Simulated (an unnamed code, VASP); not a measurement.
## BAs in VASP and in the unnamed code

```xyz
2
Lattice="0.0000 2.3281 2.3281 2.3281 0.0000 2.3281 2.3281 2.3281 0.0000" Properties=species:S:1:pos:R:3 pbc="T T T"
B     0.0000    0.0000    0.0000
As    2.3281    2.3281    2.3281
```

Alike in both runs: task single point; functional PBEsol; k mesh 6 × 6 × 6; occupations gaussian, width 0.1 eV; no spin polarisation.

```csv
,VASP,unnamed code
version,VASP 6.6.1,unnamed code
potentials or method,"VASP PAW PBE potentials, release 64 (B, As), cutoff 500 eV","scalar-relativistic, plane waves, PAW"
valence electrons in the cell,8,18
```

The unnamed code gave:

| Item | Value |
| --- | --- |
| gap on the k mesh at the Fermi level (eV) | none |
| pressure (GPa) | -7.2 |

Problem. Estimate VASP's values.

Solution. gap on the k mesh at the Fermi level (eV): none; pressure (GPa): -6.7.

VASP's potentials were made for PBE, not for PBEsol. A gap of «none» marks a metal or a gap that the smearing closes. VASP's potentials hold 8 valence electrons a cell and the unnamed code's 18, so a difference there can come from the potentials and not from the codes.

The k mesh is coarse, so the values compare programs but aren't converged.

Cost of the runs:

|  | VASP | unnamed code |
| --- | --- | --- |
| wall time | not given | 3 s |
| run on | 1 core | 1 thread |
| processor | Intel Xeon Platinum 8559C (Emerald Rapids) | not recorded |
| launch command | `mpirun -np 1 vasp_std > vasp.out` | `dft run input.yaml --threads 1 --pin off --max-ram 1331MiB --backend cpu --events-out ev --progress --plain --runs-dir out` |

Each time is that of a single run on a shared host, so it is rough. A run may also have computed things that aren't shown. The unnamed code was a development build. These times show the scale of the cost.
